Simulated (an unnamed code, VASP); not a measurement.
# One calculation of Ta, two programs

```
Ta
1.0
    -3.48570    3.48753    1.41756
     3.48753   -3.48570    1.41756
     1.84661    1.84661   -1.41421
Ta
2
Direct
  0.99999 0.00001 0.00000
  0.75001 0.24999 0.50000
```

Alike in both runs: task single point; functional LDA; k mesh 15 × 15 × 14; occupations fermi-dirac, width 0.1 eV; no spin polarisation.

|  | VASP | unnamed code |
| --- | --- | --- |
| version | VASP 6.6.1 | unnamed code |
| potentials or method | VASP PAW LDA potentials, release 64 (Ta_pv), cutoff 520 eV | plane waves (420 eV) with PAW, scalar-relativistic |
| valence electrons in the cell | 22 | 26 |

|  | VASP | unnamed code | unnamed code less VASP |
| --- | --- | --- | --- |
| pressure (GPa) | -7.0 | -7.7 | -0.66 |
| traceless stress, the component that is largest in VASP (GPa) | -0.48 | -0.52 | -0.046 |

LDA's correlation is that of Perdew and Zunger in VASP and of Perdew and Wang (1992) in the unnamed code. VASP's potentials hold 22 valence electrons a cell and the unnamed code's 26, so a difference there can come from the potentials and not from the codes.

Neither program's run includes spin-orbit coupling.

Time and hardware:

|  | VASP | unnamed code |
| --- | --- | --- |
| wall time | not given | 15 s |
| run on | 1 core | 2 threads |
| processor | AMD EPYC 7R13 | Arm Neoverse V1 |
| launch command | `mpirun -np 1 vasp_std > vasp.out` | `dft run input.yaml --threads 2 --pin off --max-ram 5120MiB --backend cpu --events-out ev --progress --plain --runs-dir out` |

Each time is that of a single run on a host shared with other jobs, which can slow it. A time includes anything else that the run computed. The unnamed code was a development build.
